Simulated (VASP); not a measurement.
# Al15N15O (a cell with a defect) in VASP: settings compared

Al15N15O (a cell with a defect) is run at these levels: r2SCAN, PBE; tasks: single point, relaxation of the atoms.

Program: VASP 6.6.1. These are calculated values, not measurements. Logs are shortened: lines on timing, memory, paths and dates and some standing lists are left out, and cuts for length are marked.

### Step 1. The cell of the first run

The cell holds a defect, 31 atoms: a = 6.260 Å, b = 6.260 Å, c = 10.035 Å, α = 90.00°, β = 90.00°, γ = 120.00°.

### Step 2. Single point, r2SCAN, collinear spin

File POSCAR:

```
Al15N15O
1.0
    6.2595139128      0.0000000578      0.0000000000
   -3.1297570064      5.4208980350      0.0000000000
    0.0000000000      0.0000000000     10.0348065929
Al O N
15 1 15
Direct
    0.3339123700      0.1683017992      0.2517760653
    0.3369962538      0.1662624986      0.7511146094
    0.1673217816      0.3356418600      1.0004185717
    0.3394946178      0.6696261838      0.2519266011
    0.1714818985      0.8354260642      0.4981343105
    0.3385648802      0.6758112994      0.7479443661
    0.1674906658      0.8345954502      1.0013803471
    0.8319788204      0.1623902144      0.2511249514
    0.6666813708      0.3312279909      0.4981366178
    0.8279957909      0.1650329078      0.7479241854
    0.6678430969      0.3355040977      1.0012595450
    0.8356523230      0.6668119464      0.2488670967
    0.6723335846      0.8280449909      0.5026429269
    0.8362514119      0.6673505938      0.7499191325
    0.6692843441      0.8336600718      0.9985635010
    0.3421019446      0.1605606455      0.4355078901
    0.1686986652      0.3329767867      0.1919601989
    0.3333924846      0.1690216697      0.9410079279
    0.1691380471      0.3353294953      0.7131641186
    0.3604773826      0.7074748495      0.4355281947
    0.1705840247      0.8346176298      0.1902835411
    0.3338025572      0.6706717197      0.9394790527
    0.1701864441      0.8372068129      0.6875606974
    0.7918554301      0.1394290852      0.4347417525
    0.6675407678      0.3320620667      0.1900639470
    0.8320667517      0.1694248910      0.9393481059
    0.6663166284      0.3331140323      0.6874519781
    0.8374463185      0.6648825370      0.4391098872
    0.6712807706      0.8302606451      0.1859020779
    0.8350366416      0.6680176350      0.9388764086
    0.6713684571      0.8323485204      0.6923063384
```

File INCAR.step1:

```
SYSTEM = Al15N15O
ALGO = Normal
EDIFF = 1E-5
ENCUT = 580
GGA = PE
GGA_COMPAT = .False.
ISMEAR = -1
ISPIN = 2
ISYM = -1
LASPH = .True.
LCHARG = .False.
LREAL = Auto
LWAVE = .True.
MAGMOM = 0 0 0 0 0 0 0 0 0 0 0 0 0 0 0 0.02 0.03 0.04 0.63 0.35 0.01 0.05 0 0.38 0.01 0.06 0 0.01 0 0 0
NBANDS = 88
NELM = 200
NUPDOWN = 2.0
PREC = Accurate
SIGMA = 0.01
```

File INCAR.step2:

```
SYSTEM = Al15N15O
ALGO = Normal
EDIFF = 1E-6
ENCUT = 580
GGA_COMPAT = .False.
ISIF = 2
ISMEAR = -1
ISPIN = 2
ISTART = 1
ISYM = -1
LASPH = .True.
LCHARG = .False.
LMIXTAU = .True.
LORBIT = 11
LREAL = Auto
LWAVE = .False.
MAGMOM = 0 0 0 0 0 0 0 0 0 0 0 0 0 0 0 0.02 0.03 0.04 0.63 0.35 0.01 0.05 0 0.38 0.01 0.06 0 0.01 0 0 0
METAGGA = R2SCAN
NBANDS = 88
NELM = 200
NUPDOWN = 2.0
PREC = Accurate
SIGMA = 0.01
```

File KPOINTS:

```
explicit points
1
Reciprocal
  0.25000000   0.25000000   0.25000000 1
```

Potentials or basis: VASP PAW PBE potentials, release 64 (Al, O, N).

Launch:

```bash
$ cat potpaw_PBE.64/Al/POTCAR potpaw_PBE.64/O/POTCAR potpaw_PBE.64/N/POTCAR > POTCAR
$ cp INCAR.step1 INCAR
$ mpirun -np 1 vasp_std > vasp.out
$ cp INCAR.step2 INCAR
$ mpirun -np 1 vasp_std > vasp.out
```

OUTCAR:

```text
SYSTEM = Al15N15O
   EDIFF = 1E-6
   ENCUT = 580
   ISIF = 2
   ISMEAR = -1
   ISPIN = 2
   ISTART = 1
   ISYM = -1
   LASPH = .True.
   LORBIT = 11
   LREAL = Auto
   METAGGA = R2SCAN
   NELM = 200
   NUPDOWN = 2.0
   PREC = Accurate

 ion  position               nearest neighbor table
   1  0.334  0.168  0.252-  16 1.85  17 1.89  21 1.91  25 1.91   9 3.06   5 3.06   7 3.10  11 3.10
                             3 3.10   4 3.12   8 3.12  12 3.13  12 3.13   8 3.14   4 3.14
   2  0.337  0.166  0.751-  19 1.87  23 1.89  27 1.90  18 1.91   6 3.08  10 3.08  11 3.09   7 3.09
                             3 3.10   9 3.10   5 3.11  14 3.13  14 3.13  10 3.18   6 3.18
   3  0.167  0.336  0.000-  18 1.90  22 1.92  26 1.92  17 1.92   8 3.10   2 3.10   1 3.10   4 3.11
                             7 3.12  11 3.13  15 3.13  15 3.13  10 3.13  11 3.13   6 3.13   7 3.14
   4  0.339  0.670  0.252-  20 1.85  21 1.91  29 1.92  17 1.92   5 3.06   8 3.08  13 3.10   3 3.11
                             7 3.11  15 3.11  12 3.11   1 3.12   1 3.14  12 3.15   8 3.18
   5  0.171  0.835  0.498-  20 1.84  16 1.87  23 1.90  28 1.91   1 3.06   4 3.06   6 3.07  12 3.09
                             9 3.10  13 3.10   2 3.11  14 3.11   9 3.16  13 3.16
   6  0.339  0.676  0.748-  19 1.88  23 1.89  31 1.89  22 1.92  13 3.06  10 3.06   5 3.07   2 3.08
                            15 3.09   7 3.11  14 3.12   3 3.13  14 3.14   2 3.18  10 3.20
   7  0.167  0.835  0.001-  22 1.89  21 1.90  30 1.91  18 1.91  12 3.07   2 3.09   1 3.10  14 3.10
                             4 3.11   6 3.11  15 3.12   3 3.12  11 3.13  11 3.13   3 3.14  15 3.14
   8  0.832  0.162  0.251-  24 1.86  25 1.91  29 1.92  17 1.92   9 3.07   4 3.08  15 3.10  11 3.10
                             3 3.10  13 3.11  12 3.11   1 3.12   1 3.14  12 3.15   4 3.18
   9  0.667  0.331  0.498-  24 1.84  16 1.87  27 1.90  28 1.90   1 3.06   8 3.07  10 3.07  13 3.09
                            12 3.09   5 3.10   2 3.10  14 3.12   5 3.16  13 3.17
  10  0.828  0.165  0.748-  19 1.88  27 1.89  31 1.89  26 1.92   6 3.06  13 3.07   9 3.07   2 3.08
                            15 3.09  11 3.11  14 3.12   3 3.13  14 3.14   2 3.18   6 3.20
  11  0.668  0.336  0.001-  25 1.89  26 1.90  30 1.91  18 1.91  12 3.07   2 3.09   1 3.10  14 3.10
                             8 3.10  10 3.11  15 3.11   7 3.13   3 3.13   3 3.13   7 3.13  15 3.15
  12  0.836  0.667  0.249-  29 1.89  25 1.91  21 1.91  28 1.91  11 3.07   7 3.07   9 3.09   5 3.09
                            15 3.09  13 3.10   8 3.11   4 3.11   1 3.13   1 3.13   4 3.15   8 3.15
  13  0.672  0.828  0.503-  20 1.83  24 1.83  28 1.89  31 1.90  14 3.04   6 3.06  10 3.07   9 3.09
                            12 3.10   4 3.10   5 3.10   8 3.11   5 3.16   9 3.17
  14  0.836  0.667  0.750-  31 1.88  30 1.90  23 1.92  27 1.92  13 3.04  15 3.08   7 3.10  11 3.10
                             5 3.11   9 3.12   6 3.12  10 3.12   2 3.13   2 3.13  10 3.14   6 3.14
  15  0.669  0.834  0.999-  29 1.88  30 1.89  22 1.91  26 1.91  14 3.08   6 3.09  10 3.09  12 3.09
                             8 3.10   4 3.11  11 3.11   7 3.12   3 3.13   3 3.13   7 3.14  11 3.15
  16  0.342  0.161  0.436-   1 1.85   9 1.87   5 1.87
  17  0.169  0.333  0.192-   1 1.89   8 1.92   4 1.92   3 1.92
  18  0.333  0.169  0.941-   3 1.90   2 1.91  11 1.91   7 1.91
  19  0.169  0.335  0.713-   2 1.87   6 1.88  10 1.88
  20  0.360  0.707  0.436-  13 1.83   5 1.84   4 1.85
  21  0.171  0.835  0.190-   7 1.90  12 1.91   1 1.91   4 1.91
  22  0.334  0.671  0.939-   7 1.89  15 1.91   3 1.92   6 1.92
  23  0.170  0.837  0.688-   6 1.89   2 1.89   5 1.90  14 1.92
  24  0.792  0.139  0.435-  13 1.83   9 1.84   8 1.86
  25  0.668  0.332  0.190-  11 1.89  12 1.91   1 1.91   8 1.91
  26  0.832  0.169  0.939-  11 1.90  15 1.91   3 1.92  10 1.92
  27  0.666  0.333  0.687-  10 1.89   2 1.90   9 1.90  14 1.92
  28  0.837  0.665  0.439-  13 1.89   9 1.90   5 1.91  12 1.91
  29  0.671  0.830  0.186-  15 1.88  12 1.89   8 1.92   4 1.92
  30  0.835  0.668  0.939-  15 1.89  14 1.90  11 1.91   7 1.91
  31  0.671  0.832  0.692-  14 1.88  10 1.89   6 1.89  13 1.90

IMPORTANT INFORMATION: All symmetrisations will be switched off!
NOSYMM: (Re-)initialisation of all symmetry stuff for point group C_1.

----------------------------------------------------------------------------------------

                                     Primitive cell

  volume of cell :     340.5029

  direct lattice vectors                    reciprocal lattice vectors
     6.259513913  0.000000058  0.000000000     0.159756813  0.092235641  0.000000000
    -3.129757006  5.420898035  0.000000000    -0.000000002  0.184471279  0.000000000
     0.000000000  0.000000000 10.034806593     0.000000000  0.000000000  0.099653141

  length of vectors
     6.259513913  6.259513913 10.034806593     0.184471279  0.184471279  0.099653141

  position of ions in fractional coordinates (direct lattice)
     0.333912370  0.168301799  0.251776065
     0.336996254  0.166262499  0.751114609
     0.167321782  0.335641860  0.000418572
     0.339494618  0.669626184  0.251926601
     0.171481898  0.835426064  0.498134310
     0.338564880  0.675811299  0.747944366
[... 23 lines left out ...]
     0.835036642  0.668017635  0.938876409
     0.671368457  0.832348520  0.692306338

  ion indices of the primitive-cell ions
   primitive index   ion index
                 1           1
                 2           2
                 3           3
                 4           4
                 5           5
                 6           6
[... 23 lines left out ...]
                30          30
                31          31

----------------------------------------------------------------------------------------

 KPOINTS: explicit points

Read explicit list of k-points.

 Found      1 k-points:

 Following reciprocal coordinates:
            Coordinates               Weight
  0.250000  0.250000  0.250000      1.000000
   k-points           NKPTS =      1   k-points in BZ     NKDIM =      1   number of bands    NBANDS=     88
   number of dos      NEDOS =    301   number of ions     NIONS =     31
   total plane-waves  NPLWV = 200000
   dimension x,y,z NGX =    50 NGY =   50 NGZ =   80
   dimension x,y,z NGXF=   100 NGYF=  100 NGZF=  160
   ions per type =              15   1  15
   NGX,Y,Z   is equivalent  to a cutoff of  13.28, 13.28, 13.25 a.u.
   NGXF,Y,Z  is equivalent  to a cutoff of  26.56, 26.56, 26.51 a.u.
 SYSTEM =  Al15N15O
   PREC   = accura    normal or accurate (medium, high low for compatibility)
   ISTART =      1    job   : 0-new  1-cont  2-samecut
   ICHARG =      0    charge: 1-file 2-atom 10-const
   ISPIN  =      2    spin polarized calculation?
   LNONCOLLINEAR =      F non collinear calculations
   LSORBIT =      F    spin-orbit coupling
   LASPH  =      T    aspherical Exc in radial PAW
   ENCUT  =  580.0 eV  42.63 Ry    6.53 a.u.  12.29 12.29 19.71*2*pi/ulx,y,z
   NELM   =    200;   NELMIN=  2; NELMDL=  0     # of ELM steps
   EDIFF  = 0.1E-05   stopping-criterion for ELM
   LREAL  =      T    real-space projection
   EDIFFG = 0.1E-04   stopping-criterion for IOM
   NSW    =      0    number of steps for IOM
   IBRION =     -1    ionic relax: 0-MD 1-quasi-New 2-CG
   NFREE  =      0    steps in history (QN), initial steepest desc. (CG)
   ISIF   =      2    stress and relaxation
   ISYM   =     -1    0-nonsym 1-usesym 2-fastsym
   POTIM  = 0.5000    time-step for ionic-motion
   TEBEG  =    0.0;   TEEND  =   0.0 temperature during run
   PSTRESS=    0.0 pullay stress
   NELECT =     126.0000    total number of electrons
   NUPDOWN=       2.0000    fix difference up-down
   EMIN   =  10.00;   EMAX   =-10.00  energy-range for DOS
   EFERMI =   0.00;   METHOD = LEGACY
   ISMEAR =    -1;   SIGMA  =   0.01  broadening in eV -4-tet -1-fermi 0-gaus
   EFERMI_NEDOS =   21; number of points for ismear=-14 and -15
   IALGO  =     38    algorithm
   IMIX   =      4    mixing-type and parameters
     AMIX     =   0.40;   BMIX     =  1.00
     AMIX_MAG =   1.60;   BMIX_MAG =  1.00
  volume/ion in A,a.u.               =      10.98        74.12
  Fermi-wavevector in a.u.,A,eV,Ry     =   1.175325  2.221043 18.794944  1.381389
  Thomas-Fermi vector in A             =   2.311708
   LORBIT       =     11    0 simple, 1 ext, 2 COOP (PROOUT), +10 PAW based schemes
   METAGGA = R2SCAN    functional components
   LHFCALC =     F    Hartree Fock is set to
   AEXX    =    0.0000 exact exchange contribution
   IVDW    =     0    specifies the selected vdW correction
   LEPSILON=     F    determine dielectric tensor
   LRPA    =     F    only Hartree local field effects (RPA)
 spin polarized calculation
  energy-cutoff  :      580.00
  volume of cell :      340.50
 maximum number of plane-waves:     10794
 NGX is ok and might be reduce to    50
   NGX = 25   NGY = 25   NGZ = 39

 number of electron     126.0000000 magnetization       2.0000001

 Free energy of the ion-electron system (eV)
  ---------------------------------------------------
  ext. energy  EPLUGINS =         0.00000000
  ---------------------------------------------------
  free energy    TOTEN  =      -295.44536747 eV

  energy without entropy =     -295.44536747  energy(sigma->0) =     -295.44536747

 E-fermi :   5.8593     XC(G=0): -11.0841

 val. band max:        5.6208292871   @ k =   0.2500   0.2500   0.2500
 cond. band min:       6.1865387614   @ k =   0.2500   0.2500   0.2500
 fundamental gap:      0.5657094743
 Fermi energy:         5.4371079087

 spin component 1

 k-point     1 :       0.2500    0.2500    0.2500
  band No.  band energies     occupation
      1     -13.7192      1.00000
      2     -10.3502      1.00000
      3      -9.8850      1.00000
      4      -9.6947      1.00000
      5      -9.5884      1.00000
      6      -9.2893      1.00000
[... 67 lines left out ...]
     74      12.7889      0.00000
     75      12.9667      0.00000
 Fermi energy:         5.8593111237

 spin component 2

 k-point     1 :       0.2500    0.2500    0.2500
  band No.  band energies     occupation
      1     -13.6794      1.00000
      2     -10.1379      1.00000
      3      -9.6859      1.00000
      4      -9.5536      1.00000
      5      -9.4446      1.00000
      6      -9.1901      1.00000
[... 67 lines left out ...]
     74      12.9230      0.00000
     75      13.0494      0.00000
 [bands above 75 left out]

------------------------ aborting loop because EDIFF is reached ----------------------------------------

  FORCE on cell =-STRESS in cart. coord.  units (eV):
  Direction    XX          YY          ZZ          XY          YZ          ZX
  --------------------------------------------------------------------------------------
  -------------------------------------------------------------------------------------
  Total       -5.6595672    -15.7981892     -4.4587102     -8.9471458      0.2875379      0.2955243
  in kB      -26.6301094    -74.3356318    -20.9796855    -42.0992387      1.3529596      1.3905380
  external PRESSURE =     -40.6484756 kB  Pullay stress =       0.0000000 kB

 VOLUME and BASIS-vectors are now :
 -----------------------------------------------------------------------------
  energy-cutoff  :      580.00
  volume of cell :      340.50
      direct lattice vectors                 reciprocal lattice vectors
     6.259513913  0.000000058  0.000000000     0.159756813  0.092235641  0.000000000
    -3.129757006  5.420898035  0.000000000    -0.000000002  0.184471279  0.000000000
     0.000000000  0.000000000 10.034806593     0.000000000  0.000000000  0.099653141

 POSITION                                       TOTAL-FORCE (eV/Angst)
 -----------------------------------------------------------------------------------
      1.56339      0.91235      2.52652        -0.017775      0.005468      0.064311
      1.58907      0.90129      7.53729         0.197154     -0.107439      0.105682
     -0.00312      1.81948      0.00420         0.010992     -0.015636      0.152812
      0.02930      3.62998      2.52803         0.000814      0.030486      0.022211
     -1.54129      4.52876      4.99868         0.033235      0.081108     -0.080369
      0.00413      3.66350      7.50548         0.015709      0.230076      0.102461
[... 23 lines left out ...]
      3.13619      3.62126      9.42144        -0.009772      0.000447     -0.054873
      1.59739      4.51208      6.94716        -0.012344      0.002560     -0.020285
 -----------------------------------------------------------------------------------
    total drift:                               -0.012102      0.005763     -0.019460

  FREE ENERGIE OF THE ION-ELECTRON SYSTEM (eV)
  ---------------------------------------------------
  free  energy   TOTEN  =      -295.4453674744 eV

  energy  without entropy=     -295.4453674744  energy(sigma->0) =     -295.44536747

 total charge

# of ion       s       p       d       tot
------------------------------------------
    1        0.364   0.423   0.000   0.788
    2        0.375   0.449   0.000   0.824
    3        0.367   0.428   0.000   0.795
    4        0.371   0.438   0.000   0.809
    5        0.365   0.432   0.000   0.797
    6        0.373   0.444   0.000   0.816
[... 23 lines left out ...]
   30        1.234   2.645   0.000   3.879
   31        1.234   2.659   0.000   3.893
--------------------------------------------------
tot         25.699  49.445   0.000  75.144

 magnetization (x)

# of ion       s       p       d       tot
------------------------------------------
    1       -0.000  -0.000   0.000  -0.000
    2       -0.003  -0.005   0.000  -0.009
    3        0.001   0.000   0.000   0.001
    4       -0.001  -0.002   0.000  -0.003
    5       -0.001  -0.002   0.000  -0.003
    6       -0.004  -0.006   0.000  -0.009
[... 23 lines left out ...]
   30       -0.000  -0.000   0.000  -0.001
   31       -0.001   0.003   0.000   0.002
--------------------------------------------------
tot          0.036   1.313   0.000   1.349
```

Wall time 5.3 min (1 thread of Intel Xeon 6975P-C (Granite Rapids), shared host); peak memory 0.73 GiB.

What came out:

* Free energy: -295.4454 eV
* Pressure: -4.1 GPa
* Largest force: 0.252 eV/Å
* Net moment: 2.00 μB per cell
* Site moments: Al -0.00, -0.01, +0.00 (each value once); O +0.02; N +0.02, +0.04, +0.55, +0.31, +0.01, +0.05, +0.00, +0.34, -0.00 (each value once) μB
* Valence electrons inside the program's atomic spheres: Al 0.79, 0.82, 0.80, 0.81, 0.84 (each value once); O 5.14; N 3.86, 3.87, 3.75, 3.81, 3.88, 3.89 (each value once)

Forces on the atoms (eV/Å):
```
Al  -0.018  0.005  0.064
Al   0.197 -0.107  0.106
Al   0.011 -0.016  0.153
Al   0.001  0.030  0.022
Al   0.033  0.081 -0.080
Al   0.016  0.230  0.102
Al   0.022  0.007  0.058
Al  -0.025 -0.017  0.005
Al  -0.073 -0.055 -0.070
Al  -0.189 -0.122  0.102
Al   0.008 -0.016  0.057
Al  -0.004  0.004 -0.011
Al  -0.053  0.012 -0.078
Al  -0.024  0.008  0.032
Al   0.000 -0.007  0.072
O    0.197 -0.111 -0.066
N   -0.006  0.010 -0.034
N   -0.039  0.020 -0.137
N   -0.020 -0.020  0.051
N    0.041  0.177 -0.001
N   -0.021 -0.008 -0.028
N   -0.012 -0.031 -0.139
N    0.012  0.002  0.012
N   -0.105 -0.101  0.011
N    0.008  0.006 -0.019
N    0.044  0.021 -0.122
N    0.003 -0.015  0.018
N    0.003 -0.003  0.030
N    0.016  0.012 -0.036
N   -0.010  0.000 -0.055
N   -0.012  0.003 -0.020
```

Stress tensor (GPa, compression positive):
```
-2.66 -4.21  0.14
-4.21 -7.43  0.14
 0.14  0.14 -2.10
```

Caveat: the PAW data sets were made with another functional, which shifts forces and pressure a little; the total moment is fixed, so each spin has its own Fermi level and the state may be an excited one.

(Continued in part 2 of 2.)
